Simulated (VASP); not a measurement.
Wanted: the native input for a VASP 6.6.1 run.

| Quantity | Value |
| --- | --- |
| Task | single point |
| Functional | PBE |
| Potentials or basis | VASP PAW PBE potentials, release 64 (Ra_sv, S) |
| Cutoff | 520 eV |
| k mesh | 6 × 6 × 6 |
| Occupations | gaussian, width 0.05 eV |
| Spin | no spin polarisation |
| Dipole correction | no |
| Further INCAR settings | ALGO = Normal; EDIFF = 1e-06; NBANDS = 15 |

The structure of RaS lies in POSCAR:

```
RaS
1.0
    0.0000000000      3.4364216695      3.4364216695
    3.4364216695      0.0000000000      3.4364216695
    3.4364216695      3.4364216695      0.0000000000
Ra S
1 1
Direct
    0.5000000000      0.5000000000      0.5000000000
    0.0000000000      0.0000000000      0.0000000000
```

The input as run:

INCAR

```
ALGO = Normal ; EDIFF = 1E-6
ENCUT = 520 ; GGA = PE
ISIF = 2 ; ISMEAR = 0
LASPH = T ; LCHARG = T
LELF = T ; LREAL = F
LVHAR = T ; LWAVE = F
NBANDS = 15 ; NELM = 100
PREC = Accurate ; SIGMA = 0.05
```

KPOINTS

```
k-points
0
Gamma
  6 6 6
```

Potentials or basis: VASP PAW PBE potentials, release 64 (Ra_sv, S).

Command:

```console
$ cat potpaw_PBE.64/Ra_sv/POTCAR potpaw_PBE.64/S/POTCAR > POTCAR
$ mpirun -np 1 vasp_std > vasp.out
```

Results of the run:

```yaml
Pressure: -3.3 GPa
Band_gap_on_the_k_mesh: 2.42 eV
```

Caveat: the cell stands under tension; spin-orbit coupling is left out, which moves the levels of the heavy elements.

It took 20 s on 1 thread of Intel(R) Xeon(R) Platinum 8259CL CPU @ 2.50GHz (Skylake/Cascade Lake), with other jobs on the host, peak memory 0.22 GiB.
